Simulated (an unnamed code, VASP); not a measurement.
# Two plane-wave programs on Zn5O3

The input INCAR:

```
PREC     = Accurate       # precision mode
ENCUT    = 600            # plane-wave cutoff, eV
EDIFF    = 1E-6           # SCF threshold, eV
ISMEAR   = 0              # smearing method
SIGMA    = 0.2            # smearing width, eV
LREAL    = False          # projectors in reciprocal space
LASPH    = True           # aspherical terms in the spheres
NELM     = 60             # most SCF steps
ALGO     = Normal         # electronic algorithm
ISIF     = 3              # what is computed and relaxed
LWAVE    = False          # write WAVECAR
LCHARG   = False          # write CHGCAR
GGA      = PE             # functional
IBRION   = 2              # ionic algorithm
NSW      = 36             # ionic steps
EDIFFG   = -0.08          # ionic threshold
```

File KPOINTS:

```
Automatic mesh
0
Gamma
  6 6 2
```

File POSCAR:

```
Zn5O3
1.0
    3.2000000000      0.0000000000      0.0000000000
   -1.6000000000      2.7712812900      0.0000000000
    0.0000000000      0.0000000000     11.7000000000
Zn O
5 3
Direct
    0.3333333300      0.6666666700      0.1970000000
    0.0000000000      0.0000000000      0.0000000000
    0.3333333300      0.6666666700      0.8030000000
    0.6666666700      0.3333333300      0.6110000000
    0.6666666700      0.3333333300      0.3890000000
    0.0000000000      0.0000000000      0.1970000000
    0.3333333300      0.6666666700      0.0000000000
    0.0000000000      0.0000000000      0.8030000000
```

Input for the unnamed code:

```yaml
crystal:
  lattice:
    - [3.2, 0.0, 0.0]
    - [-1.6, 2.77128129, 0.0]
    - [0.0, 0.0, 11.7]
  atoms:
    - { symbol: Zn, position: [0.33333333, 0.66666667, 0.197] }
    - { symbol: Zn, position: [0.0, 0.0, 0.0] }
    - { symbol: Zn, position: [0.33333333, 0.66666667, 0.803] }
    - { symbol: Zn, position: [0.66666667, 0.33333333, 0.611] }
    - { symbol: Zn, position: [0.66666667, 0.33333333, 0.389] }
    - { symbol: O, position: [0.0, 0.0, 0.197] }
    - { symbol: O, position: [0.33333333, 0.66666667, 0.0] }
    - { symbol: O, position: [0.0, 0.0, 0.803] }
basis:
  ecutwfc: 420
kpoints:
  mp_grid: { grid: [6, 6, 2] }
hamiltonian:
  xc: pbe
scf:
  occupations: { method: gaussian, width: 0.2 }
  lower_state_search: "off"
output:
  forces: true
  stress: true
  eigenvalues: true
relax:
  adjacent_minimum: "off"
  f_tol: 0.08
  max_steps: 16
  cell: { stress_tol: 0.8 }
```

Alike in both runs: task relaxation of cell and atoms; functional PBE; k mesh 6 × 6 × 2; occupations gaussian, width 0.2 eV; no spin polarisation.

```csv
,VASP,unnamed code
version,VASP 6.6.1,unnamed code
potentials or method,"VASP PAW PBE potentials, release 64 (Zn, O), cutoff 600 eV","scalar-relativistic, plane waves, PAW"
valence electrons in the cell,78,78
```

```tsv
	VASP	unnamed code	unnamed code less VASP
gap on the k mesh at the Fermi level, each at its own relaxed structure (eV)	none	none	-
relaxed volume (Å³/atom)	15.89	15.60	-0.287
relaxed cell length with the largest relative difference (Å)	13.106	12.963	-0.1424
```

A gap of «none» marks a metal or a gap that the smearing closes.

The k mesh is coarse, so the values compare programs but aren't converged. Noted on VASP's run: the volume moved by over 15 %.

Time and hardware:

|  | unnamed code | VASP |
| --- | --- | --- |
| wall time | 61 s | not given |
| run on | 1 thread | 1 core |
| processor | Arm Neoverse V2 | Intel Xeon 6975P-C (Granite Rapids) |
| launch command | `dft run input.yaml --threads 1 --pin off --max-ram 2560MiB --backend cpu --events-out ev --progress --plain --runs-dir out` | `mpirun -np 1 vasp_std > vasp.out` |

Each time is that of a single run on a host shared with other jobs, which can slow it. The unnamed code's time covers its whole relaxation, of 7 steps. The unnamed code was a development build.
